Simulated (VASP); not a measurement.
# Cs3H (Pm-3n) in VASP: a series of runs

Cs3H is run at these levels: PBE; tasks: single point, relaxation of cell and atoms.

Program: VASP 6.6.1. These are calculated values, not measurements. Logs are shortened: lines on timing, memory, paths and dates and some standing lists are left out, and cuts for length are marked.

### 1 The cell of the first run

It takes space group Pm-3n (No. 223, cubic). Conventional cell: a = 6.757 Å, b = 6.757 Å, c = 6.757 Å, α = 90.00°, β = 90.00°, γ = 90.00°. Cs (site symmetry -4m2) has 10 Cs at 3.38 to 4.14 Å and 4 H at 3.78 Å within 4.4 Å. H (site symmetry m-3) has 12 Cs at 3.78 Å within 5.0 Å.

The cell was generated, and may not be a known phase.

### 2 Single point, PBE

File INCAR:

```
SYSTEM = Cs3H
  PREC = Accurate
  ENCUT = 520
  EDIFF = 1E-7
  ISMEAR = 0
  SIGMA = 0.1
  LREAL = .FALSE.
  LASPH = .TRUE.
  NELM = 100
  ALGO = Normal
  ISIF = 2
  LWAVE = .FALSE.
  LCHARG = .TRUE.
  GGA = PE
  LELF = .TRUE.
  LVHAR = .TRUE.
  NBANDS = 38
```

File KPOINTS:

```
Automatic mesh
0
G
  4 4 4
  0 0 0
```

File POSCAR:

```
Cs3H
1.0
    6.7567099300      0.0000000000      0.0000000000
    0.0000000000      6.7567099300      0.0000000000
    0.0000000000      0.0000000000      6.7567099300
Cs H
6 2
Direct
    0.2500000000      0.0000000000      0.5000000000
    0.5000000000      0.7500000000      0.0000000000
    0.7500000000      0.0000000000      0.5000000000
    0.5000000000      0.2500000000      0.0000000000
    0.0000000000      0.5000000000      0.7500000000
    0.0000000000      0.5000000000      0.2500000000
    0.0000000000      0.0000000000      0.0000000000
    0.5000000000      0.5000000000      0.5000000000
```

Potentials or basis: VASP PAW PBE potentials, release 64 (Cs_sv, H).

Run with:

```sh
$ cat potpaw_PBE.64/Cs_sv/POTCAR potpaw_PBE.64/H/POTCAR > POTCAR
$ mpirun -np 1 vasp_std > vasp.out
```

OUTCAR:

```text
SYSTEM = Cs3H
   PREC = Accurate
   ENCUT = 520
   EDIFF = 1E-7
   ISMEAR = 0
   LREAL = .FALSE.
   LASPH = .TRUE.
   NELM = 100
   ISIF = 2
   GGA = PE

 ion  position               nearest neighbor table
   1  0.250  0.000  0.500-
   2  0.500  0.750  0.000-
   3  0.750  0.000  0.500-
   4  0.500  0.250  0.000-
   5  0.000  0.500  0.750-
   6  0.000  0.500  0.250-
   7  0.000  0.000  0.000-
   8  0.500  0.500  0.500-

  LATTYP: Found a simple cubic cell.
 ALAT       =     6.7567099300

  Lattice vectors:

 A1 = (   6.7567099300,   0.0000000000,   0.0000000000)
 A2 = (   0.0000000000,   6.7567099300,   0.0000000000)
 A3 = (   0.0000000000,   0.0000000000,   6.7567099300)

Analysis of symmetry for initial positions (statically):
=====================================================================
 Subroutine PRICEL returns:
 Original cell was already a primitive cell.

 Routine SETGRP: Setting up the symmetry group for a
 simple cubic supercell.

 Subroutine GETGRP returns: Found 48 space group operations
 (whereof 24 operations were pure point group operations)
 out of a pool of 48 trial point group operations.

The static configuration has the point symmetry T_h .
 The point group associated with its full space group is O_h .

Analysis of symmetry for dynamics (positions and initial velocities):
=====================================================================
 Subroutine PRICEL returns:
 Original cell was already a primitive cell.

 Routine SETGRP: Setting up the symmetry group for a
 simple cubic supercell.

 Subroutine GETGRP returns: Found 48 space group operations
 (whereof 24 operations were pure point group operations)
 out of a pool of 48 trial point group operations.

The dynamic configuration has the point symmetry T_h .
 The point group associated with its full space group is O_h .

 Subroutine INISYM returns: Found 48 space group operations
 (whereof 24 operations are pure point group operations),
 and found     1 'primitive' translations

----------------------------------------------------------------------------------------

                                     Primitive cell

  volume of cell :     308.4650

  direct lattice vectors                    reciprocal lattice vectors
     6.756709930  0.000000000  0.000000000     0.148001026  0.000000000  0.000000000
     0.000000000  6.756709930  0.000000000     0.000000000  0.148001026  0.000000000
     0.000000000  0.000000000  6.756709930     0.000000000  0.000000000  0.148001026

  length of vectors
     6.756709930  6.756709930  6.756709930     0.148001026  0.148001026  0.148001026

  position of ions in fractional coordinates (direct lattice)
     0.250000000  0.000000000  0.500000000
     0.500000000  0.750000000  0.000000000
     0.750000000  0.000000000  0.500000000
     0.500000000  0.250000000  0.000000000
     0.000000000  0.500000000  0.750000000
     0.000000000  0.500000000  0.250000000
     0.000000000  0.000000000  0.000000000
     0.500000000  0.500000000  0.500000000

  ion indices of the primitive-cell ions
   primitive index   ion index
                 1           1
                 2           2
                 3           3
                 4           4
                 5           5
                 6           6
                 7           7
                 8           8

----------------------------------------------------------------------------------------

 KPOINTS: Automatic mesh

Automatic generation of k-mesh.
 Grid dimensions read from file:
 generate k-points for:    4    4    4

 Generating k-lattice:

  Cartesian coordinates                     Fractional coordinates (reciprocal lattice)
     0.037000256  0.000000000  0.000000000     0.250000000  0.000000000  0.000000000
     0.000000000  0.037000256  0.000000000     0.000000000  0.250000000  0.000000000
     0.000000000  0.000000000  0.037000256     0.000000000  0.000000000  0.250000000

  Length of vectors
     0.037000256  0.037000256  0.037000256

  Shift w.r.t. Gamma in fractional coordinates (k-lattice)
     0.000000000  0.000000000  0.000000000

 Subroutine IBZKPT returns following result:
 ===========================================

 Found     10 irreducible k-points:

 Following reciprocal coordinates:
            Coordinates               Weight
  0.000000  0.000000  0.000000      1.000000
  0.250000  0.000000  0.000000      6.000000
  0.500000  0.000000  0.000000      3.000000
  0.250000  0.250000  0.000000     12.000000
  0.500000  0.250000  0.000000     12.000000
  0.500000  0.500000  0.000000      3.000000
  0.250000  0.250000  0.250000      8.000000
  0.500000  0.250000  0.250000     12.000000
  0.500000  0.500000  0.250000      6.000000
  0.500000  0.500000  0.500000      1.000000
   k-points           NKPTS =     10   k-points in BZ     NKDIM =     10   number of bands    NBANDS=     38
   number of dos      NEDOS =    301   number of ions     NIONS =      8
   total plane-waves  NPLWV = 125000
   dimension x,y,z NGX =    50 NGY =   50 NGZ =   50
   dimension x,y,z NGXF=   100 NGYF=  100 NGZF=  100
   ions per type =               6   2
   NGX,Y,Z   is equivalent  to a cutoff of  12.30, 12.30, 12.30 a.u.
   NGXF,Y,Z  is equivalent  to a cutoff of  24.60, 24.60, 24.60 a.u.
 SYSTEM =  Cs3H
   PREC   = accura    normal or accurate (medium, high low for compatibility)
   ISTART =      0    job   : 0-new  1-cont  2-samecut
   ICHARG =      2    charge: 1-file 2-atom 10-const
   ISPIN  =      1    spin polarized calculation?
   LNONCOLLINEAR =      F non collinear calculations
   LSORBIT =      F    spin-orbit coupling
   LASPH  =      T    aspherical Exc in radial PAW
   ENCUT  =  520.0 eV  38.22 Ry    6.18 a.u.  12.56 12.56 12.56*2*pi/ulx,y,z
   NELM   =    100;   NELMIN=  2; NELMDL= -5     # of ELM steps
   EDIFF  = 0.1E-06   stopping-criterion for ELM
   LREAL  =      F    real-space projection
   EDIFFG = 0.1E-05   stopping-criterion for IOM
   NSW    =      0    number of steps for IOM
   IBRION =     -1    ionic relax: 0-MD 1-quasi-New 2-CG
   NFREE  =      0    steps in history (QN), initial steepest desc. (CG)
   ISIF   =      2    stress and relaxation
   ISYM   =      2    0-nonsym 1-usesym 2-fastsym
   POTIM  = 0.5000    time-step for ionic-motion
   TEBEG  =    0.0;   TEEND  =   0.0 temperature during run
   PSTRESS=    0.0 pullay stress
   NELECT =      56.0000    total number of electrons
   NUPDOWN=      -1.0000    fix difference up-down
   EMIN   =  10.00;   EMAX   =-10.00  energy-range for DOS
   EFERMI =   0.00;   METHOD = LEGACY
   ISMEAR =     0;   SIGMA  =   0.10  broadening in eV -4-tet -1-fermi 0-gaus
   EFERMI_NEDOS =   21; number of points for ismear=-14 and -15
   IALGO  =     38    algorithm
   IMIX   =      4    mixing-type and parameters
     AMIX     =   0.40;   BMIX     =  1.00
     AMIX_MAG =   1.60;   BMIX_MAG =  1.00
  volume/ion in A,a.u.               =      38.56       260.20
  Fermi-wavevector in a.u.,A,eV,Ry     =   0.926977  1.751732 11.691297  0.859286
  Thomas-Fermi vector in A             =   2.052997
   LORBIT       =      0    0 simple, 1 ext, 2 COOP (PROOUT), +10 PAW based schemes
   GGA     = PE    functional components
   LHFCALC =     F    Hartree Fock is set to
   AEXX    =    0.0000 exact exchange contribution
   IVDW    =     0    specifies the selected vdW correction
   LEPSILON=     F    determine dielectric tensor
   LRPA    =     F    only Hartree local field effects (RPA)
 non-spin polarized calculation
 Gauss-broadening in eV      SIGMA  =   0.10
  energy-cutoff  :      520.00
  volume of cell :      308.46
 maximum number of plane-waves:      8340
   NGX = 25   NGY = 25   NGZ = 25

 number of electron      56.0000025 magnetization

 Free energy of the ion-electron system (eV)
  ---------------------------------------------------
  ext. energy  EPLUGINS =         0.00000000
  ---------------------------------------------------
  free energy    TOTEN  =        -6.19153956 eV

  energy without entropy =       -6.15671425  energy(sigma->0) =       -6.17412690

 E-fermi :   3.5915     XC(G=0):  -8.0495

 val. band max:        3.5341008914   @ k =   0.2500   0.0000   0.0000
 cond. band min:       3.6386539243   @ k =   0.2500   0.2500   0.2500
 fundamental gap:      0.1045530329
 Fermi energy:         3.5914518472

 k-point     1 :       0.0000    0.0000    0.0000
  band No.  band energies     occupation
      1     -21.0235      2.00000
      2     -20.8273      2.00000
      3     -20.8273      2.00000
      4     -20.4131      2.00000
      5     -20.4131      2.00000
      6     -20.4131      2.00000
[... 30 lines left out ...]
     37       4.7684      0.00000
     38       5.5302      0.00000

 k-point     2 :       0.2500    0.0000    0.0000
  band No.  band energies     occupation
      1     -20.9865      2.00000
      2     -20.8509      2.00000
      3     -20.7807      2.00000
      4     -20.4854      2.00000
      5     -20.4130      2.00000
      6     -20.4130      2.00000
[... 30 lines left out ...]
     37       4.8574      0.00000
     38       4.8575      0.00000

 k-point     3 :       0.5000    0.0000    0.0000
  band No.  band energies     occupation
      1     -20.9122      2.00000
      2     -20.9122      2.00000
      3     -20.6456      2.00000
      4     -20.6456      2.00000
      5     -20.4130      2.00000
      6     -20.4130      2.00000
[... 30 lines left out ...]
     37       5.0143      0.00000
[... 207 lines left out ...]
 k-point     9 :       0.5000    0.5000    0.2500
  band No.  band energies     occupation
      1     -20.8292      2.00000
      2     -20.7144      2.00000
      3     -20.6652      2.00000
      4     -20.6652      2.00000
      5     -20.6149      2.00000
      6     -20.4894      2.00000
[... 30 lines left out ...]
     37       5.1528      0.00000
     38       5.2141      0.00000

 k-point    10 :       0.5000    0.5000    0.5000
  band No.  band energies     occupation
      1     -20.6651      2.00000
      2     -20.6651      2.00000
      3     -20.6651      2.00000
      4     -20.6651      2.00000
      5     -20.6651      2.00000
      6     -20.6651      2.00000
[... 30 lines left out ...]
     37       4.5988      0.00000
     38       4.5988      0.00000

------------------------ aborting loop because EDIFF is reached ----------------------------------------

  FORCE on cell =-STRESS in cart. coord.  units (eV):
  Direction    XX          YY          ZZ          XY          YZ          ZX
  --------------------------------------------------------------------------------------
  -------------------------------------------------------------------------------------
  Total        8.1894150      8.1894150      8.1894150      0.0000000      0.0000000     -0.0000000
  in kB       42.5360971     42.5360971     42.5360971      0.0000000      0.0000000     -0.0000000
  external PRESSURE =      42.5360971 kB  Pullay stress =       0.0000000 kB

 VOLUME and BASIS-vectors are now :
 -----------------------------------------------------------------------------
  energy-cutoff  :      520.00
  volume of cell :      308.46
      direct lattice vectors                 reciprocal lattice vectors
     6.756709930  0.000000000  0.000000000     0.148001026  0.000000000  0.000000000
     0.000000000  6.756709930  0.000000000     0.000000000  0.148001026  0.000000000
     0.000000000  0.000000000  6.756709930     0.000000000  0.000000000  0.148001026

 POSITION                                       TOTAL-FORCE (eV/Angst)
 -----------------------------------------------------------------------------------
      1.68918      0.00000      3.37835         0.000000     -0.000000     -0.000000
      3.37835      5.06753      0.00000         0.000000     -0.000000      0.000000
      5.06753      0.00000      3.37835        -0.000000      0.000000      0.000000
      3.37835      1.68918      0.00000        -0.000000      0.000000     -0.000000
      0.00000      3.37835      5.06753         0.000000      0.000000      0.000000
      0.00000      3.37835      1.68918         0.000000     -0.000000     -0.000000
      0.00000      0.00000      0.00000         0.000000      0.000000     -0.000000
      3.37835      3.37835      3.37835         0.000000      0.000000     -0.000000
 -----------------------------------------------------------------------------------
    total drift:                                0.000000     -0.000000     -0.000000

  FREE ENERGIE OF THE ION-ELECTRON SYSTEM (eV)
  ---------------------------------------------------
  free  energy   TOTEN  =        -6.1915395612 eV

  energy  without entropy=       -6.1567142478  energy(sigma->0) =       -6.17412690
```

It took 65 s on 1 thread of Intel Xeon 6975P-C (Granite Rapids), shared host; peak memory 0.37 GiB.

Results:

```
Free energy            : -6.1915 eV
Pressure               : 4.3 GPa
Band gap on the k mesh : zero (bands 28 and 29 overlap by 0.96 eV)
```

Caveat: the cell stands under pressure; spin-orbit coupling is left out, which moves the levels of the heavy elements.

### 3 Single point, PBE

This run uses another cell than the first one, of 70.34 Å³/atom.

File INCAR:

```
SYSTEM = Cs3H
  ALGO = Normal
  EDIFF = 1E-6
  ENCUT = 520
  GGA = PE
  ISIF = 2
  ISMEAR = 0
  LASPH = .True.
  LCHARG = .False.
  LREAL = .False.
  LWAVE = .False.
  NBANDS = 38
  NELM = 100
  PREC = Accurate
  SIGMA = 0.1
```

File KPOINTS:

```
k-points
0
Gamma
  4 4 4
  0 0 0
```

Changes to POSCAR since step 2:

```diff
@@ -2,5 +2,5 @@
 1.0
-    6.7567099300      0.0000000000      0.0000000000
-    0.0000000000      6.7567099300      0.0000000000
-    0.0000000000      0.0000000000      6.7567099300
+    8.2558725657      0.0000000000      0.0000000000
+    0.0000000000      8.2558725657      0.0000000000
+    0.0000000000      0.0000000000      8.2558725657
 Cs H
```

Potentials or basis: VASP PAW PBE potentials, release 64 (Cs_sv, H).

Run with:

```sh
$ cat potpaw_PBE.64/Cs_sv/POTCAR potpaw_PBE.64/H/POTCAR > POTCAR
$ mpirun -np 1 vasp_std > vasp.out
```

Run time: 2.5 min. Hardware: 1 thread of Intel Xeon 6975P-C (Granite Rapids), shared host; peak memory 0.62 GiB.

The run converged. Its results:

```yaml
Free_energy: -9.0159 eV
Pressure: 0.2 GPa
Band_gap_on_the_k_mesh: zero (bands 28 and 29 overlap by 0.28 eV)
```

Levels at points of the mesh, in eV from the Fermi level:
```
           k point  band 25  band 26  band 27  band 28  band 29  band 30  band 31  band 32
(0.00, 0.00, 0.00)    -2.19    -1.49    -0.21     0.24     0.24     0.59     0.59     0.59
(0.50, 0.00, 0.00)    -1.71    -1.71    -0.47    -0.47     0.76     0.76     0.78     0.78
(0.50, 0.50, 0.00)    -1.56    -1.56    -0.55    -0.47     0.34     0.34     0.81     0.89
(0.50, 0.50, 0.50)    -1.48    -1.48     0.16     0.16     0.16     0.16     0.16     0.16
```

Caveat: spin-orbit coupling is left out, which moves the levels of the heavy elements.

### 4 Relaxation of cell and atoms, PBE

File INCAR:

```
ALGO = Normal
EDIFF = 1E-7
EDIFFG = -0.04
ENCUT = 600
GGA = PE
IBRION = 2
ISIF = 3
ISMEAR = 0
LASPH = T
LCHARG = F
LREAL = F
LWAVE = F
NELM = 80
NSW = 90
PREC = Accurate
SIGMA = 0.1
```

File KPOINTS:

```
k-points
0
Gamma
  4 4 4
```

Changes to POSCAR since step 3:

```diff
@@ -2,5 +2,5 @@
 1.0
-    8.2558725657      0.0000000000      0.0000000000
-    0.0000000000      8.2558725657      0.0000000000
-    0.0000000000      0.0000000000      8.2558725657
+    6.7567099300      0.0000000000      0.0000000000
+    0.0000000000      6.7567099300      0.0000000000
+    0.0000000000      0.0000000000      6.7567099300
 Cs H
```

Run with:

```sh
$ cat potpaw_PBE.64/Cs_sv/POTCAR potpaw_PBE.64/H/POTCAR > POTCAR
$ mpirun -np 1 vasp_std > vasp.out
```

It took 4.5 min on 1 thread of Intel Xeon 6975P-C (Granite Rapids), shared host; peak memory 0.47 GiB.

It converged, with:

```yaml
Free_energy: -9.0013 eV
Relaxed_volume: 73.72 Å³/atom
Relaxed_cell: a = 8.386 Å, b = 8.386 Å, c = 8.386 Å, α = 90.00°, β = 90.00°, γ = 90.00°
Space_group_after_relaxing_to_0.1_Å: Pm-3n (No. 223)
Energy_gained_by_relaxing: 351.2 meV/atom
Ionic_steps: 4
Pressure_after_relaxing: 0.1 GPa
Band_gap_on_the_k_mesh: zero (bands 28 and 29 overlap by 0.28 eV)
```

The path:
```tsv
step	energy change (eV)	largest force (eV/Å)	pressure (GPa)	volume (Å³)
1	0.0000	0.0000	4.27	308.46
2	-1.0427	0.0000	2.92	356.64
3	-2.7226	0.0000	0.44	530.70
4	-2.8097	0.0000	0.06	589.78
```

Final structure:
```
Cs H
1.0
     8.38618    0.00000    0.00000
     0.00000    8.38618    0.00000
     0.00000    0.00000    8.38618
Cs H
6 2
Direct
  0.25000 0.00000 0.50000
  0.50000 0.75000 0.00000
  0.75000 0.00000 0.50000
  0.50000 0.25000 0.00000
  0.00000 0.50000 0.75000
  0.00000 0.50000 0.25000
  0.00000 0.00000 0.00000
  0.50000 0.50000 0.50000
```

Levels at points of the mesh, in eV from the Fermi level:
```
           k point  band 24  band 25  band 26  band 27  band 28  band 29  band 30  band 31  band 32  band 33
(0.00, 0.00, 0.00)   -10.52    -2.08    -1.38    -0.19     0.24     0.24     0.65     0.65     0.65     1.39
(0.50, 0.00, 0.00)   -10.52    -1.61    -1.61    -0.44    -0.44     0.79     0.79     0.80     0.81     0.81
(0.50, 0.50, 0.00)   -10.52    -1.45    -1.45    -0.54    -0.45     0.35     0.35     0.85     0.90     1.12
(0.50, 0.50, 0.50)   -10.76    -1.38    -1.38     0.15     0.15     0.15     0.15     0.15     0.15     1.58
```

Caveat: the volume moved by over 15 % at a fixed basis, so the end points are rough; spin-orbit coupling is left out, which moves the levels of the heavy elements.

### 5 Single point, PBE

This run uses another cell than the first one, of 75.76 Å³/atom.

File INCAR:

```
SYSTEM = Cs3H
ALGO     = Normal         ! electronic algorithm
EDIFF    = 1E-6           ! SCF threshold, eV
ENCUT    = 520            ! plane-wave cutoff, eV
GGA      = PE             ! functional
ISIF     = 2              ! what is computed and relaxed
ISMEAR   = 0              ! smearing method
LASPH    = .TRUE.         ! aspherical terms in the spheres
LCHARG   = .TRUE.         ! write CHGCAR
LELF     = .TRUE.         ! ELF
LREAL    = .FALSE.        ! projectors in reciprocal space
LVHAR    = .TRUE.       
LWAVE    = .FALSE.        ! write WAVECAR
NBANDS   = 38             ! bands
NELM     = 100            ! most SCF steps
PREC     = Accurate       ! precision mode
SIGMA    = 0.1            ! smearing width, eV
```

File KPOINTS:

```
k-points
0
G
  6 6 6
  0 0 0
```

Changes to POSCAR since step 4:

```diff
@@ -2,5 +2,5 @@
 1.0
-    6.7567099300      0.0000000000      0.0000000000
-    0.0000000000      6.7567099300      0.0000000000
-    0.0000000000      0.0000000000      6.7567099300
+    8.4626419278      0.0000000000      0.0000000000
+    0.0000000000      8.4626419278      0.0000000000
+    0.0000000000      0.0000000000      8.4626419278
 Cs H
```

Run with:

```sh
$ cat potpaw_PBE.64/Cs_sv/POTCAR potpaw_PBE.64/H/POTCAR > POTCAR
$ mpirun -np 1 vasp_std > vasp.out
```

Run time: 4.9 min. Hardware: 1 thread of Intel Xeon 6975P-C (Granite Rapids), shared host; peak memory 0.74 GiB.

It converged, with:

| Quantity | Value |
| --- | --- |
| Free energy | -9.0557 eV |
| Pressure | 0.0 GPa |
| Band gap on the k mesh | zero (bands 28 and 29 overlap by 0.30 eV) |

Levels at points of the mesh, in eV from the Fermi level:
```tsv
k point	band 26	band 27	band 28	band 29	band 30	band 31
(0.00, 0.00, 0.00)	-1.37	-0.23	0.19	0.19	0.64	0.64
(0.50, 0.00, 0.00)	-1.60	-0.47	-0.47	0.75	0.75	0.76
(0.50, 0.50, 0.00)	-1.44	-0.58	-0.49	0.30	0.30	0.82
(0.50, 0.50, 0.50)	-1.37	0.10	0.10	0.10	0.10	0.10
```

Caveat: spin-orbit coupling is left out, which moves the levels of the heavy elements.

### 6 The runs side by side

```csv
task,cell,k mesh,cutoff (eV),gap on the mesh (eV),pressure (GPa)
single point,"a = 6.757 Å, 8 atoms",4 × 4 × 4,520,none,4.3
single point,"a = 8.256 Å, 8 atoms",4 × 4 × 4,520,none,0.2
relaxation of cell and atoms,"relaxed from a = 6.757 Å, 8 atoms",4 × 4 × 4,600,none,0.1
single point,"a = 8.463 Å, 8 atoms",6 × 6 × 6,520,none,0.0
```

Alike in all rows: level PBE; potentials or basis VASP PAW PBE potentials, release 64 (Cs_sv, H); no spin polarisation; smearing gaussian 0.1 eV.

Caveats: spin-orbit coupling is left out, which moves the levels of the heavy elements; the cell stands under pressure (at least some runs); the volume moved by over 15 % at a fixed basis, so the end points are rough (at least some runs).

Absolute energies hang on the potentials; compare differences alone.

The gap in the log of VASP goes by the Fermi energy; the results here count the filled bands.